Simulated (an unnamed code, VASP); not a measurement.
# CrSeO: VASP beside the unnamed code

```
CELL_PARAMETERS angstrom
2.91795 0.00000 0.00000
-1.45897 2.52702 0.00000
0.00000 0.00000 29.63752
ATOMIC_POSITIONS crystal
Cr 0.33333 0.66667 0.31189
O 0.66667 0.33333 0.34474
Se 0.66667 0.33333 0.25438
```

Alike in both runs: task single point; functional r2SCAN; k mesh 12 × 12 × 1; occupations fermi-dirac, width 0.02 eV; no spin polarisation.

```csv
,VASP,unnamed code
version,VASP 6.6.1,unnamed code
potentials or method,"VASP PAW PBE potentials, release 64 (Cr_pv, O, Se)","plane waves, PAW"
plane-wave cutoff (eV),520,500
valence electrons in the cell,24,36
```

|  | VASP | unnamed code | unnamed code less VASP |
| --- | --- | --- | --- |
| rms of the force components (eV/Å) | 0.030 | 0.000 | -0.0304 |

VASP's potentials were made for PBE, not for r2SCAN. Atom by atom the forces differ by 0.030 eV/Å (rms over components). VASP's potentials hold 24 valence electrons a cell and the unnamed code's 36, so a difference there can come from the potentials and not from the codes.

Cost of the runs:

- unnamed code: 8.2 s of wall time on 4 threads of an Arm Neoverse V1, started by `dft run input.yaml --threads 4 --pin off --max-ram 5529MiB --backend cpu --events-out ev --progress --plain --runs-dir out`.

Each time is that of a single run on a shared host, so it is rough. A run may also have computed things that aren't shown. The unnamed code was a development build. These times show the scale of the cost.
